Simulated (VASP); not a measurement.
Runs of VASP 6.6.1 on BaO. The structure is that of space group Fm-3m (No. 225), or close to it. The cells are those of the table. 

```tsv
level	cell	k mesh	smearing	gap on the mesh (eV)	pressure (GPa)
PBE	a = 3.889 Å, angles 60.0°, 2 atoms	8 × 8 × 8	gaussian 0.013 eV	1.90	4.8
PBE	a = 3.889 Å, angles 60.0°, 2 atoms	8 × 8 × 8	gaussian 0.021 eV	1.90	4.8
PBEsol+D3(BJ)	a = 3.847 Å, angles 60.0°, 2 atoms	8 × 8 × 8	fermi-dirac 0.05 eV	(a)	2.1
PBE	a = 3.889 Å, angles 60.0°, 2 atoms	8 × 8 × 8	gaussian 0.022 eV	1.90	4.8
PBEsol	a = 3.889 Å, angles 60.0°, 2 atoms	6 × 6 × 6	fermi-dirac 0.05 eV	1.79	1.4
```

Alike in all rows: task single point; potentials or basis VASP PAW PBE potentials, release 64 (Ba_sv, O); no spin polarisation; cutoff (eV) 600.

**Question.** Estimate the missing entries.

**Answer.** (a) 1.66.

Caveats: spin-orbit coupling is left out, which moves the levels of the heavy elements; the PAW data sets were made with another functional, which shifts forces and pressure a little (some runs).

A k mesh can miss the band edges, and the runs leave out spin-orbit coupling on Ba.

Time and hardware: 5 timed runs behind this (inputs of 2 atoms) took 16 to 19 s of wall time each (median 17 s), on one MPI rank of Intel Xeon 8259CL or Intel Xeon Platinum 8488C (Sapphire Rapids). The hosts were shared with other jobs, which can slow a run.
